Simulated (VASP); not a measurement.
A run of VASP 6.6.1:

The input POSCAR:

```
SnO2
1.0
    3.8643013652      0.0000000000      0.0000000000
    0.0000000000      3.8643013652      0.0000000000
    0.0000000000      0.0000000000      3.0109771242
Sn O
2 4
Direct
    0.0000000000      0.0000000000      0.0000000000
    0.5000000000      0.5000000000      0.5000000000
    0.3134873093      0.3134873093      0.0000000000
    0.6865126907      0.6865126907      0.0000000000
    0.8134873093      0.1865126907      0.5000000000
    0.1865126907      0.8134873093      0.5000000000
```

Contents of INCAR.step1:

```
PREC = Accurate ; ENCUT = 520
ISMEAR = -1 ; SIGMA = 0.05
LREAL = False ; LASPH = True
NELM = 100 ; NBANDS = 35
GGA = PE ; ALGO = Normal
EDIFF = 1E-4 ; LWAVE = True
LCHARG = False
```

INCAR.step2

```
PREC = Accurate ; ENCUT = 520
EDIFF = 1E-6 ; ISMEAR = -1
SIGMA = 0.05 ; LREAL = False
LASPH = True ; NELM = 100
ALGO = Normal ; ISIF = 2
LWAVE = False ; LCHARG = True
METAGGA = R2SCAN ; LMIXTAU = True
LELF = True ; LVHAR = True
NBANDS = 35 ; ISTART = 1
```

The input KPOINTS:

```
Automatic mesh
0
Gamma
  7 7 10
```

Potentials or basis: VASP PAW PBE potentials, release 64 (Sn_d, O).

The run is started by

```console
$ cat potpaw_PBE.64/Sn_d/POTCAR potpaw_PBE.64/O/POTCAR > POTCAR
$ cp INCAR.step1 INCAR
$ mpirun -np 1 vasp_std > vasp.out
$ cp INCAR.step2 INCAR
$ mpirun -np 1 vasp_std > vasp.out
```

Hardware: 1 thread of AMD EPYC 9R45 96-Core Processor (Zen 5), with other jobs on the host.

Task: How long does it take, and how much memory?

Result: Run time: 3.5 min on 1 thread of AMD EPYC 9R45 96-Core Processor (Zen 5), with other jobs on the host, peak memory 0.18 GiB. Counts: k points 60.
